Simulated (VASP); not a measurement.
Input of a VASP 6.6.1 run:

File INCAR:

```
SYSTEM = SnP5
ALGO = Normal
EDIFF = 1E-6
ENCUT = 500
GGA = PE
GGA_COMPAT = .FALSE.
ISIF = 2
ISMEAR = 0
LASPH = .TRUE.
LCHARG = .FALSE.
LREAL = .FALSE.
LWAVE = .FALSE.
NBANDS = 28
NELM = 120
PREC = Accurate
SIGMA = 0.1
```

KPOINTS

```
k-points
0
G
  6 6 2
  0 0 0
```

Contents of POSCAR:

```
SnP5
1.0
    4.3955997000      0.0000000000      0.0000000000
   -2.1977998500      3.8067010100      0.0000000000
    0.0000000000      0.0000000000      7.7916781700
Sn P
1 5
Direct
    0.0000000000      0.0000000000      0.5000000000
    0.5000000000      0.0000000000      0.0000000000
    0.0000000000      0.5000000000      0.0000000000
    0.5000000000      0.5000000000      0.0000000000
    0.0000000000      0.0000000000      0.2013078800
    0.0000000000      0.0000000000      0.7986921200
```

Potentials or basis: VASP PAW PBE potentials, release 64 (Sn_d, P).

Run with:

```sh
$ cat potpaw_PBE.64/Sn_d/POTCAR potpaw_PBE.64/P/POTCAR > POTCAR
$ mpirun -np 1 vasp_std > vasp.out
```

Problem. Predict the band gap on the k mesh.

Solution. Zero (an odd number of electrons rules out a gap without spin polarisation).

Problem. What does it give for the largest force?

Solution. 0.832 eV/Å.

Problem. Predict the pressure.

Solution. 12.9 GPa.

Stress tensor (GPa, compression positive):
```
13.21  0.00  0.00
 0.00 13.21  0.00
 0.00  0.00 12.42
```

Caveat: the k points lie up to 0.40 Å⁻¹ apart, too coarse for converged energies and pressures of a metal; spin-orbit coupling is left out, which moves the levels of the heavy elements; an odd number of electrons without spin polarisation forces a metal; a magnetic or distorted state may lie lower.

Time and hardware: the PBE single point behind this (6 atoms in its input) took 38 s (wall time) on one MPI rank of Intel Xeon Platinum 8259CL (Skylake/Cascade Lake). The host was shared with other jobs, which can slow a run.
